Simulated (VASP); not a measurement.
Set up this calculation in VASP 6.6.1, as the native input.

```
Task                   : single point
Functional             : PBE
Potentials or basis    : VASP PAW PBE potentials, release 64 (Ag, Hg, Si, Se)
Cutoff                 : 520 eV
k mesh                 : 6 × 6 × 6
Occupations            : gaussian, width 0.01 eV
Spin                   : no spin polarisation
Dipole correction      : no
Further INCAR settings : ALGO = Normal; EDIFF = 1e-06; NBANDS = 41
```

The structure of SiAg2HgSe4 lies in POSCAR:

```
SiAg2HgSe4
1.0
   -3.0626119485      3.0626119485      5.8656513382
    3.0626119485     -3.0626119485      5.8656513382
    3.0626119485      3.0626119485     -5.8656513382
Ag Hg Si Se
2 1 1 4
Direct
    0.0000000000      0.0000000000      0.0000000000
    0.7500000000      0.2500000000      0.5000000000
    0.2500000000      0.7500000000      0.5000000000
    0.5000000000      0.5000000000      0.0000000000
    0.1597280685      0.6067039652      0.9916350185
    0.3932960348      0.3849310533      0.5530241033
    0.6150689467      0.1680930500      0.0083649815
    0.8319069500      0.8402719315      0.4469758967
```

The input as run:

INCAR

```
PREC = Accurate ; ENCUT = 520
EDIFF = 1E-6 ; ISMEAR = 0
SIGMA = 0.01 ; LREAL = F
LASPH = T ; NELM = 80
ALGO = Normal ; ISIF = 2
LWAVE = F ; LCHARG = F
GGA = PE ; NBANDS = 41
```

KPOINTS

```
regular mesh
0
Gamma
  6 6 6
```

Potentials or basis: VASP PAW PBE potentials, release 64 (Ag, Hg, Si, Se).

The run is started by

```console
$ cat potpaw_PBE.64/Ag/POTCAR potpaw_PBE.64/Hg/POTCAR potpaw_PBE.64/Si/POTCAR potpaw_PBE.64/Se/POTCAR > POTCAR
$ mpirun -np 1 vasp_std > vasp.out
```

It gave:

```json
{
 "Pressure": "-1.3 GPa",
 "Largest force": "0.104 eV/Å",
 "Band gap on the k mesh": "0.19 eV (least direct gap 0.24 eV)"
}
```

Caveat: spin-orbit coupling is left out, which moves the levels of the heavy elements.

Wall time 5.9 min on 1 thread of Intel(R) Xeon(R) Platinum 8559C (Emerald Rapids), on a shared host, peak memory 0.6 GiB.
